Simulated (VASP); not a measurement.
# GeMo3Pt (P-6m2) in VASP: single point with PBE

Aim: the single point of GeMo3Pt with PBE.

Everything below comes from runs of VASP 6.6.1. Logs are shortened: lines on timing, memory, paths and dates and some standing lists are left out, and cuts for length are marked.

### Step 1. The cell of the first run

The structure is hexagonal, space group P-6m2 (No. 187). The conventional cell has a = 3.920 Å, b = 3.920 Å, c = 9.561 Å, α = 90.00°, β = 90.00°, γ = 120.00°. Ge (site symmetry -6m2) has 5 Mo at 2.26 to 2.38 Å within 3.0 Å. Mo (site symmetry -6m2) has 3 Ge at 2.26 Å within 3.0 Å. Mo (site symmetry 3m) has 1 Ge at 2.38 Å and 1 Pt at 2.40 Å within 3.1 Å. Pt (site symmetry -6m2) has 2 Mo at 2.40 Å within 3.2 Å.

The cell was generated, and may not be a known phase.

### Step 2. Single point, PBE

Input file INCAR:

```
SYSTEM = GeMo3Pt
PREC     = Accurate       ! precision mode
ENCUT    = 500            ! plane-wave cutoff, eV
EDIFF    = 1E-6           ! SCF threshold, eV
ISMEAR   = 0              ! smearing method
SIGMA    = 0.2            ! smearing width, eV
LREAL    = .FALSE.        ! projectors in reciprocal space
LASPH    = .TRUE.         ! aspherical terms in the spheres
NELM     = 120            ! most SCF steps
ALGO     = Normal         ! electronic algorithm
ISIF     = 2              ! what is computed and relaxed
LWAVE    = .FALSE.        ! write WAVECAR
LCHARG   = .FALSE.        ! write CHGCAR
GGA      = PE             ! functional
NBANDS   = 41             ! bands
GGA_COMPAT= .FALSE.
```

Input file KPOINTS:

```
regular mesh
0
G
  5 5 2
  0 0 0
```

Input file POSCAR:

```
GeMo3Pt
1.0
    3.9200729453      0.0000000000      0.0000000000
   -1.9600364727      3.3948827554      0.0000000000
    0.0000000000      0.0000000000      9.5609737306
Ge Mo Pt
1 3 1
Direct
    0.3333333333      0.6666666667      0.0000000000
    0.0000000000      0.0000000000      0.0000000000
    0.3333333333      0.6666666667      0.2491710723
    0.3333333333      0.6666666667      0.7508289277
    0.3333333333      0.6666666667      0.5000000000
```

Potentials or basis: VASP PAW PBE potentials, release 64 (Ge_d, Mo_sv, Pt).

On the command line:

```console
> cat potpaw_PBE.64/Ge_d/POTCAR potpaw_PBE.64/Mo_sv/POTCAR potpaw_PBE.64/Pt/POTCAR > POTCAR
> mpirun -np 1 vasp_std > vasp.out
```

OUTCAR:

```text
SYSTEM = GeMo3Pt
   PREC = Accurate
   ENCUT = 500
   EDIFF = 1E-6
   ISMEAR = 0
   LREAL = .FALSE.
   LASPH = .TRUE.
   NELM = 120
   ISIF = 2
   GGA = PE

 ion  position               nearest neighbor table
   1  0.333  0.667  0.000-   2 2.26   2 2.26   2 2.26   4 2.38   3 2.38
   2  0.000  0.000  0.000-   1 2.26   1 2.26   1 2.26   4 3.29   3 3.29   3 3.29   4 3.29   3 3.29
                             4 3.29
   3  0.333  0.667  0.249-   1 2.38   5 2.40   2 3.29   2 3.29   2 3.29
   4  0.333  0.667  0.751-   1 2.38   5 2.40   2 3.29   2 3.29   2 3.29
   5  0.333  0.667  0.500-   3 2.40   4 2.40

  LATTYP: Found a hexagonal cell.
 ALAT       =     3.9200729453
 C/A-ratio  =     2.4389785251

  Lattice vectors:

 A1 = (   3.9200729453,   0.0000000000,   0.0000000000)
 A2 = (  -1.9600364727,   3.3948827554,   0.0000000000)
 A3 = (   0.0000000000,   0.0000000000,   9.5609737306)

Analysis of symmetry for initial positions (statically):
=====================================================================
 Subroutine PRICEL returns:
 Original cell was already a primitive cell.

 Routine SETGRP: Setting up the symmetry group for a
 hexagonal supercell.

 Subroutine GETGRP returns: Found 12 space group operations
 (whereof 12 operations were pure point group operations)
 out of a pool of 24 trial point group operations.

The static configuration has the point symmetry D_3h.

Analysis of symmetry for dynamics (positions and initial velocities):
=====================================================================
 Subroutine PRICEL returns:
 Original cell was already a primitive cell.

 Routine SETGRP: Setting up the symmetry group for a
 hexagonal supercell.

 Subroutine GETGRP returns: Found 12 space group operations
 (whereof 12 operations were pure point group operations)
 out of a pool of 24 trial point group operations.

The dynamic configuration has the point symmetry D_3h.

 Subroutine INISYM returns: Found 12 space group operations
 (whereof 12 operations are pure point group operations),
 and found     1 'primitive' translations

----------------------------------------------------------------------------------------

                                     Primitive cell

  volume of cell :     127.2392

  direct lattice vectors                    reciprocal lattice vectors
     3.920072945  0.000000000  0.000000000     0.255097294  0.147280491  0.000000000
    -1.960036473  3.394882755  0.000000000     0.000000000  0.294560983  0.000000000
     0.000000000  0.000000000  9.560973731     0.000000000  0.000000000  0.104591857

  length of vectors
     3.920072945  3.920072945  9.560973731     0.294560983  0.294560983  0.104591857

  position of ions in fractional coordinates (direct lattice)
     0.333333333  0.666666667  0.000000000
     0.000000000  0.000000000  0.000000000
     0.333333333  0.666666667  0.249171072
     0.333333333  0.666666667  0.750828928
     0.333333333  0.666666667  0.500000000

  ion indices of the primitive-cell ions
   primitive index   ion index
                 1           1
                 2           2
                 3           3
                 4           4
                 5           5

----------------------------------------------------------------------------------------

 KPOINTS: regular mesh

Automatic generation of k-mesh.
 Grid dimensions read from file:
 generate k-points for:    5    5    2

 Generating k-lattice:

  Cartesian coordinates                     Fractional coordinates (reciprocal lattice)
     0.051019459  0.029456098  0.000000000     0.200000000  0.000000000  0.000000000
     0.000000000  0.058912197  0.000000000     0.000000000  0.200000000  0.000000000
     0.000000000  0.000000000  0.052295929     0.000000000  0.000000000  0.500000000

  Length of vectors
     0.058912197  0.058912197  0.052295929

  Shift w.r.t. Gamma in fractional coordinates (k-lattice)
     0.000000000  0.000000000  0.000000000

 Subroutine IBZKPT returns following result:
 ===========================================

 Found     10 irreducible k-points:

 Following reciprocal coordinates:
            Coordinates               Weight
  0.000000  0.000000  0.000000      1.000000
  0.200000  0.000000  0.000000      6.000000
  0.400000 -0.000000  0.000000      6.000000
  0.200000  0.200000  0.000000      6.000000
  0.400000  0.200000  0.000000      6.000000
  0.000000  0.000000  0.500000      1.000000
  0.200000  0.000000  0.500000      6.000000
  0.400000 -0.000000  0.500000      6.000000
  0.200000  0.200000  0.500000      6.000000
  0.400000  0.200000  0.500000      6.000000
   k-points           NKPTS =     10   k-points in BZ     NKDIM =     10   number of bands    NBANDS=     41
   number of dos      NEDOS =    301   number of ions     NIONS =      5
   total plane-waves  NPLWV =  63000
   dimension x,y,z NGX =    30 NGY =   30 NGZ =   70
   dimension x,y,z NGXF=    60 NGYF=   60 NGZF=  140
   ions per type =               1   3   1
   NGX,Y,Z   is equivalent  to a cutoff of  12.72, 12.72, 12.17 a.u.
   NGXF,Y,Z  is equivalent  to a cutoff of  25.45, 25.45, 24.34 a.u.
 SYSTEM =  GeMo3Pt
   PREC   = accura    normal or accurate (medium, high low for compatibility)
   ISTART =      0    job   : 0-new  1-cont  2-samecut
   ICHARG =      2    charge: 1-file 2-atom 10-const
   ISPIN  =      1    spin polarized calculation?
   LNONCOLLINEAR =      F non collinear calculations
   LSORBIT =      F    spin-orbit coupling
   LASPH  =      T    aspherical Exc in radial PAW
   ENCUT  =  500.0 eV  36.75 Ry    6.06 a.u.   7.15  7.15 17.43*2*pi/ulx,y,z
   NELM   =    120;   NELMIN=  2; NELMDL= -5     # of ELM steps
   EDIFF  = 0.1E-05   stopping-criterion for ELM
   LREAL  =      F    real-space projection
   EDIFFG = 0.1E-04   stopping-criterion for IOM
   NSW    =      0    number of steps for IOM
   IBRION =     -1    ionic relax: 0-MD 1-quasi-New 2-CG
   NFREE  =      0    steps in history (QN), initial steepest desc. (CG)
   ISIF   =      2    stress and relaxation
   ISYM   =      2    0-nonsym 1-usesym 2-fastsym
   POTIM  = 0.5000    time-step for ionic-motion
   TEBEG  =    0.0;   TEEND  =   0.0 temperature during run
   PSTRESS=    0.0 pullay stress
   NELECT =      66.0000    total number of electrons
   NUPDOWN=      -1.0000    fix difference up-down
   EMIN   =  10.00;   EMAX   =-10.00  energy-range for DOS
   EFERMI =   0.00;   METHOD = LEGACY
   ISMEAR =     0;   SIGMA  =   0.20  broadening in eV -4-tet -1-fermi 0-gaus
   EFERMI_NEDOS =   21; number of points for ismear=-14 and -15
   IALGO  =     38    algorithm
   IMIX   =      4    mixing-type and parameters
     AMIX     =   0.40;   BMIX     =  1.00
     AMIX_MAG =   1.60;   BMIX_MAG =  1.00
  volume/ion in A,a.u.               =      25.45       171.73
  Fermi-wavevector in a.u.,A,eV,Ry     =   1.315374  2.485696 23.540905  1.730208
  Thomas-Fermi vector in A             =   2.445561
   LORBIT       =      0    0 simple, 1 ext, 2 COOP (PROOUT), +10 PAW based schemes
   GGA     = PE    functional components
   LHFCALC =     F    Hartree Fock is set to
   AEXX    =    0.0000 exact exchange contribution
   IVDW    =     0    specifies the selected vdW correction
   LEPSILON=     F    determine dielectric tensor
   LRPA    =     F    only Hartree local field effects (RPA)
 non-spin polarized calculation
 Gauss-broadening in eV      SIGMA  =   0.20
  energy-cutoff  :      500.00
  volume of cell :      127.24
 maximum number of plane-waves:      3248
 NGX is ok and might be reduce to    30

 number of electron      65.9999989 magnetization

 Free energy of the ion-electron system (eV)
  ---------------------------------------------------
  ext. energy  EPLUGINS =         0.00000000
  ---------------------------------------------------
  free energy    TOTEN  =       -31.76101495 eV

  energy without entropy =      -31.53097201  energy(sigma->0) =      -31.64599348

 E-fermi :   4.9862     XC(G=0): -10.1671

 val. band max:        4.9850343732   @ k =   0.4000  -0.0000   0.5000
 cond. band min:       5.0156627862   @ k =   0.4000   0.2000   0.5000
 fundamental gap:      0.0306284131
 Fermi energy:         4.9861534128

 k-point     1 :       0.0000    0.0000    0.0000
  band No.  band energies     occupation
      1     -56.1808      2.00000
      2     -56.1770      2.00000
      3     -55.5877      2.00000
      4     -30.3798      2.00000
      5     -30.3342      2.00000
      6     -30.1956      2.00000
[... 33 lines left out ...]
     40       6.6532      0.00000
     41       6.6532      0.00000

 k-point     2 :       0.2000    0.0000    0.0000
  band No.  band energies     occupation
      1     -56.1802      2.00000
      2     -56.1765      2.00000
      3     -55.5867      2.00000
      4     -30.3828      2.00000
      5     -30.3306      2.00000
      6     -30.2043      2.00000
[... 33 lines left out ...]
     40       6.7810      0.00000
     41       7.9520      0.00000

 k-point     3 :       0.4000   -0.0000    0.0000
  band No.  band energies     occupation
      1     -56.1793      2.00000
      2     -56.1757      2.00000
      3     -55.5853      2.00000
      4     -30.3880      2.00000
      5     -30.3247      2.00000
      6     -30.2215      2.00000
[... 33 lines left out ...]
     40       6.9019      0.00000
     41       7.2180      0.00000

 k-point     4 :       0.2000    0.2000    0.0000
  band No.  band energies     occupation
      1     -56.1795      2.00000
      2     -56.1758      2.00000
      3     -55.5855      2.00000
      4     -30.3868      2.00000
      5     -30.3258      2.00000
      6     -30.2155      2.00000
[... 33 lines left out ...]
     40       6.9784      0.00000
     41       7.7332      0.00000

 k-point     5 :       0.4000    0.2000    0.0000
  band No.  band energies     occupation
      1     -56.1790      2.00000
      2     -56.1755      2.00000
      3     -55.5848      2.00000
      4     -30.3893      2.00000
      5     -30.3227      2.00000
      6     -30.2210      2.00000
[... 33 lines left out ...]
     40       6.8952      0.00000
     41       7.1770      0.00000

 k-point     6 :       0.0000    0.0000    0.5000
  band No.  band energies     occupation
      1     -56.1802      2.00000
      2     -56.1775      2.00000
      3     -55.5876      2.00000
      4     -30.3753      2.00000
      5     -30.3384      2.00000
      6     -30.1966      2.00000
[... 33 lines left out ...]
     40       6.3658      0.00000
     41       6.3658      0.00000

 k-point     7 :       0.2000    0.0000    0.5000
  band No.  band energies     occupation
      1     -56.1798      2.00000
      2     -56.1769      2.00000
      3     -55.5867      2.00000
      4     -30.3718      2.00000
      5     -30.3419      2.00000
      6     -30.2049      2.00000
[... 33 lines left out ...]
     40       6.6497      0.00000
     41       6.8923      0.00000

 k-point     8 :       0.4000   -0.0000    0.5000
  band No.  band energies     occupation
      1     -56.1790      2.00000
      2     -56.1760      2.00000
      3     -55.5853      2.00000
      4     -30.3660      2.00000
      5     -30.3479      2.00000
      6     -30.2206      2.00000
[... 33 lines left out ...]
     40       6.8720      0.00000
     41       6.9930      0.00000

 k-point     9 :       0.2000    0.2000    0.5000
  band No.  band energies     occupation
      1     -56.1791      2.00000
      2     -56.1762      2.00000
      3     -55.5855      2.00000
      4     -30.3671      2.00000
      5     -30.3465      2.00000
      6     -30.2146      2.00000
[... 33 lines left out ...]
     40       7.0806      0.00000
     41       7.2540      0.00000

 k-point    10 :       0.4000    0.2000    0.5000
  band No.  band energies     occupation
      1     -56.1787      2.00000
      2     -56.1758      2.00000
      3     -55.5848      2.00000
      4     -30.3642      2.00000
      5     -30.3494      2.00000
      6     -30.2201      2.00000
[... 33 lines left out ...]
     40       7.2792      0.00000
     41       7.3588      0.00000

------------------------ aborting loop because EDIFF is reached ----------------------------------------

  FORCE on cell =-STRESS in cart. coord.  units (eV):
  Direction    XX          YY          ZZ          XY          YZ          ZX
  --------------------------------------------------------------------------------------
  -------------------------------------------------------------------------------------
  Total        0.2539979      0.2539979      0.5241871     -0.0000000      0.0000000     -0.0000000
  in kB        3.1983034      3.1983034      6.6004855     -0.0000000      0.0000000     -0.0000000
  external PRESSURE =       4.3323641 kB  Pullay stress =       0.0000000 kB

 VOLUME and BASIS-vectors are now :
 -----------------------------------------------------------------------------
  energy-cutoff  :      500.00
  volume of cell :      127.24
      direct lattice vectors                 reciprocal lattice vectors
     3.920072945  0.000000000  0.000000000     0.255097294  0.147280491  0.000000000
    -1.960036473  3.394882755  0.000000000     0.000000000  0.294560983  0.000000000
     0.000000000  0.000000000  9.560973731     0.000000000  0.000000000  0.104591857

 POSITION                                       TOTAL-FORCE (eV/Angst)
 -----------------------------------------------------------------------------------
     -0.00000      2.26326      0.00000        -0.000000      0.000000     -0.000000
      0.00000      0.00000      0.00000         0.000000     -0.000000     -0.000000
     -0.00000      2.26326      2.38232        -0.000000      0.000000     -0.079483
     -0.00000      2.26326      7.17866        -0.000000      0.000000      0.079483
     -0.00000      2.26326      4.78049        -0.000000      0.000000     -0.000000
 -----------------------------------------------------------------------------------
    total drift:                                0.000008     -0.000005     -0.000000

  FREE ENERGIE OF THE ION-ELECTRON SYSTEM (eV)
  ---------------------------------------------------
  free  energy   TOTEN  =       -31.7610149537 eV

  energy  without entropy=      -31.5309720097  energy(sigma->0) =      -31.64599348
```

Run time: 72 s. Hardware: 1 thread of Intel Xeon 8481C, shared host; peak memory 0.26 GiB.

What came out:

```yaml
Free_energy: -31.7610 eV
Pressure: 0.4 GPa
Largest_force: 0.079 eV/Å
Band_gap_on_the_k_mesh: zero (bands 33 and 34 overlap by 0.29 eV)
```

Forces in eV/Å, atoms in the order of the input:
```
Ge   0.000  0.000  0.000
Mo   0.000  0.000  0.000
Mo   0.000  0.000 -0.079
Mo   0.000  0.000  0.079
Pt   0.000  0.000  0.000
```

Stress tensor (GPa, compression positive):
```
0.32 0.00 0.00
0.00 0.32 0.00
0.00 0.00 0.66
```

Levels at points of the mesh, in eV from the Fermi level:
```
           k point  band 29  band 30  band 31  band 32  band 33  band 34  band 35  band 36  band 37  band 38
(0.00, 0.00, 0.00)    -1.78    -0.88    -0.88    -0.11    -0.11     0.27     0.27     0.37     0.37     0.84
(0.00, 0.00, 0.50)    -1.00    -1.00    -0.82    -0.30    -0.24    -0.24    -0.12    -0.12     1.17     1.20
```

Caveat: the k points lie up to 0.37 Å⁻¹ apart; spin-orbit coupling is left out, which moves the levels of the heavy elements.

The gap in the log of VASP goes by the Fermi energy; the results here count the filled bands.